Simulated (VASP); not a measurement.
Wanted: the native input for a VASP 6.6.1 run.

| Quantity | Value |
| --- | --- |
| Task | single point |
| Functional | PBE |
| Dispersion | D3(BJ) |
| Potentials or basis | VASP PAW PBE potentials, release 64 (Al, As) |
| Cutoff | 400 eV |
| k mesh | 9 × 9 × 1 |
| Occupations | gaussian, width 0.05 eV |
| Spin | no spin polarisation |
| Dipole correction | yes |
| Further INCAR settings | ALGO = Normal; EDIFF = 1e-06; NBANDS = 16; NELMDL = -8 |

The structure of AlAs lies in POSCAR:

```
AlAs
1.0
    4.0381638196      0.0000000000      0.0000000000
   -2.0190819098      3.4971524524      0.0000000000
    0.0000000000      0.0000000000     18.4172774201
Al As
2 2
Direct
    0.3333333333      0.6666666667      0.2692384220
    0.6666666667      0.5555555556      0.5096995178
    0.6666666667      0.3333333333      0.2443357885
    0.3333333333      0.8888888889      0.4847968843
```

This cell differs from its parent crystal: layers slid over each other.

These files were run (other wordings do the same):

INCAR

```
SYSTEM = AlAs
  PREC = Accurate
  ENCUT = 400
  EDIFF = 1E-6
  ISMEAR = 0
  SIGMA = 0.05
  LREAL = .FALSE.
  LASPH = .TRUE.
  NELM = 120
  ALGO = Normal
  ISIF = 2
  LWAVE = .FALSE.
  LCHARG = .TRUE.
  LDIPOL = .TRUE.
  IDIPOL = 3
  DIPOL = 0.5 0.5 0.377
  GGA = PE
  IVDW = 12
  LELF = .TRUE.
  LVHAR = .TRUE.
  LVACPOTAV = .TRUE.
  NBANDS = 16
  GGA_COMPAT = .FALSE.
  NELMDL = -8
```

KPOINTS

```
regular mesh
0
G
  9 9 1
  0 0 0
```

Potentials or basis: VASP PAW PBE potentials, release 64 (Al, As).

The run is started by

```bash
$ cat potpaw_PBE.64/Al/POTCAR potpaw_PBE.64/As/POTCAR > POTCAR
$ mpirun -np 1 vasp_std > vasp.out
```

It gave:

```yaml
Largest_force: 0.145 eV/Å
Band_gap_on_the_k_mesh: 0.92 eV (least direct gap 1.22 eV)
Dispersion_energy_per_atom: -0.172 eV
```

Caveat: the cell differs from its parent crystal (layers slid over each other).

Wall time 4.5 min on 1 thread of Intel Xeon 8481C, on a shared host, peak memory 0.35 GiB.
